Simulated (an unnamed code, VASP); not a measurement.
## ZnS: VASP beside the unnamed code

```
Zn S
1.0
     0.00000    2.69368    2.69368
     2.69368    0.00000    2.69368
     2.69368    2.69368    0.00000
Zn S
1 1
Direct
  0.00000 0.00000 0.00000
  0.75000 0.75000 0.75000
```

Alike in both runs: task single point; functional LDA; k mesh 6 × 6 × 6; occupations gaussian, width 0.1 eV; no spin polarisation.

|  | VASP | unnamed code |
| --- | --- | --- |
| version | VASP 6.6.1 | unnamed code |
| potentials or method | VASP PAW LDA potentials, release 64 (Zn, S), cutoff 520 eV | scalar-relativistic, plane waves, PAW |
| valence electrons in the cell | 18 | 18 |

```csv
,VASP,unnamed code,unnamed code less VASP
gap on the k mesh at the Fermi level (eV),1.93,1.89,-0.037
least direct gap on the mesh (eV),1.93,1.89,-0.037
pressure (GPa),-3.7,-3.9,-0.22
```

LDA's correlation is that of Perdew and Zunger in VASP and of Perdew and Wang (1992) in the unnamed code.

Cost of the runs:

- unnamed code: 1 s of wall time on 2 threads of an Intel Xeon Platinum 8488C (Sapphire Rapids), started by `dft run input.yaml --threads 2 --pin off --max-ram 6144MiB --backend cpu --events-out ev --progress --plain --runs-dir out`.

Each run was timed once on a host shared with other jobs, which can slow it. A time includes anything else that the run computed. The unnamed code was a development build.
